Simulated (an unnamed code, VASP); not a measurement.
## BaTiO3: VASP beside the unnamed code

```
CELL_PARAMETERS angstrom
2.77809 1.60393 2.34798
-2.77809 1.60393 2.34798
0.00000 -3.20786 2.34798
ATOMIC_POSITIONS crystal
Ba 0.99824 0.99824 0.99824
Ti 0.48711 0.48711 0.48711
O 0.50967 0.50967 0.01451
O 0.01451 0.50967 0.50967
O 0.50967 0.01451 0.50967
```

Change from the starting cell: epitaxial_xy strain -2.2%.

Alike in both runs: task single point; functional r2SCAN; k mesh 6 × 6 × 6; no spin polarisation.

```csv
,VASP,unnamed code
version,VASP 6.6.1,unnamed code
potentials or method,"VASP PAW PBE potentials, release 64 (Ba_sv, Ti_sv, O_h)","plane waves, PAW"
plane-wave cutoff (eV),1480,500
occupations,"gaussian, width 0.01 eV",fixed
valence electrons in the cell,40,40
```

VASP gave:

| Item | Value |
| --- | --- |
| gap on the k mesh at the Fermi level (eV) | 2.66 |
| pressure (GPa) | 7.4 |
| traceless stress, the component that is largest in VASP (GPa) | -5.58 |
| rms of the force components (eV/Å) | 0.042 |

Estimate the unnamed code's values.

gap on the k mesh at the Fermi level (eV): 2.68; pressure (GPa): 5.3; traceless stress, the component that is largest in VASP (GPa): -5.36; rms of the force components (eV/Å): 0.001.

VASP's potentials were made for PBE, not for r2SCAN. Atom by atom the forces differ by 0.043 eV/Å (rms over components).

Neither program's run includes spin-orbit coupling.

Time and hardware:

|  | VASP | unnamed code |
| --- | --- | --- |
| wall time | not given | 4.4 s |
| run on | 1 core | 4 threads |
| processor | Intel Xeon Platinum 8488C (Sapphire Rapids) | Arm Neoverse V1 |
| launch command | `mpirun -np 1 vasp_std > vasp.out` | `dft run input.yaml --threads 4 --pin off --max-ram 5529MiB --backend cpu --events-out ev --progress --plain --runs-dir out` |

Each time is that of a single run on a host shared with other jobs, which can slow it. A run may also have computed things that aren't shown. The unnamed code was a development build.
